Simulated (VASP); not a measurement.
Write the native input for VASP 6.6.1 that does the following.

```yaml
Task: single point
Functional: PBE
Dispersion: D3(BJ)
Potentials_or_basis: VASP PAW PBE potentials, release 64 (Si, Ge_d)
Cutoff: 410 eV
k_mesh: 9 × 9 × 1
Occupations: gaussian, width 0.1 eV
Spin: no spin polarisation
Dipole_correction: yes
Further_INCAR_settings: ALGO = Normal; EDIFF = 1e-06; NBANDS = 26; NELMDL = -8
```

The structure of SiGe lies in POSCAR:

```
SiGe
1.0
    3.9205607086      0.0000000000      0.0000000000
   -1.9602803543      3.3953051707      0.0000000000
    0.0000000000      0.0000000000     18.6764400429
Si Ge
2 2
Direct
    0.3333333333      0.6666666667      0.2794822109
    0.6666666667      0.3333333333      0.4508184955
    0.6666666667      0.3333333333      0.2409452760
    0.3333333333      0.6666666667      0.4127851181
```

One way to write it, as run:

INCAR

```
SYSTEM = SiGe
PREC = Accurate
ENCUT = 410
EDIFF = 1E-6
ISMEAR = 0
SIGMA = 0.1
LREAL = .FALSE.
LASPH = .TRUE.
NELM = 120
ALGO = Normal
ISIF = 2
LWAVE = .FALSE.
LCHARG = .FALSE.
LDIPOL = .TRUE.
IDIPOL = 3
DIPOL = 0.5 0.5 0.346
GGA = PE
IVDW = 12
NBANDS = 26
GGA_COMPAT = .FALSE.
NELMDL = -8
```

KPOINTS

```
regular mesh
0
G
  9 9 1
  0 0 0
```

Potentials or basis: VASP PAW PBE potentials, release 64 (Si, Ge_d).

Launch:

```bash
$ cat potpaw_PBE.64/Si/POTCAR potpaw_PBE.64/Ge_d/POTCAR > POTCAR
$ mpirun -np 1 vasp_std > vasp.out
```

Results of the run:

* Largest force: 0.009 eV/Å
* Band gap on the k mesh: 0.07 eV
* Dispersion energy per atom: -0.236 eV

Caveat: semilocal functionals underestimate gaps, and a narrow one can read as zero.

Run time: 3.4 min on 1 thread of Intel Xeon 8481C (shared host), peak memory 0.32 GiB.
